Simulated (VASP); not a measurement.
Write the native input for VASP 6.6.1 that does the following.

```yaml
Task: single point
Functional: LDA
Potentials_or_basis: VASP PAW LDA potentials, release 64 (Y_sv, Pd)
Cutoff: 520 eV
k_mesh: 4 × 4 × 4
Occupations: fermi-dirac, width 0.02 eV
Spin: no spin polarisation
Dipole_correction: no
Further_INCAR_settings: ALGO = Normal; EDIFF = 1e-06; NBANDS = 28
```

The structure of YPd3 lies in POSCAR:

```
YPd3
1.0
    4.0680000000      0.0000000000      0.0000000000
    0.0000000000      4.0680000000      0.0000000000
    0.0000000000      0.0000000000      4.0680000000
Y Pd
1 3
Direct
    0.9930500000      0.9899600000      0.9744700000
    0.9975000000      0.4609800000      0.4918200000
    0.5183600000      0.9635500000      0.5227500000
    0.4963100000      0.5300600000      0.0007300000
```

These files were run (other wordings do the same):

INCAR

```
PREC = Accurate ; ENCUT = 520
EDIFF = 1E-6 ; ISMEAR = -1
SIGMA = 0.02 ; LREAL = F
LASPH = T ; NELM = 100
ALGO = Normal ; ISIF = 2
LWAVE = F ; LCHARG = F
NBANDS = 28
```

KPOINTS

```
Automatic mesh
0
Gamma
  4 4 4
```

Potentials or basis: VASP PAW LDA potentials, release 64 (Y_sv, Pd).

The run is started by

```bash
$ cat potpaw_LDA.64/Y_sv/POTCAR potpaw_LDA.64/Pd/POTCAR > POTCAR
$ mpirun -np 1 vasp_std > vasp.out
```

Results of the run:

```
Pressure      : -2.3 GPa
Largest force : 1.476 eV/Å
```

Caveat: the k points lie up to 0.39 Å⁻¹ apart; forces of over 1 eV/Å act on the atoms, so gaps and moduli don't describe the material at rest.

It took 93 s on 1 thread of AMD EPYC 7R13, with other jobs on the host, peak memory 0.17 GiB.
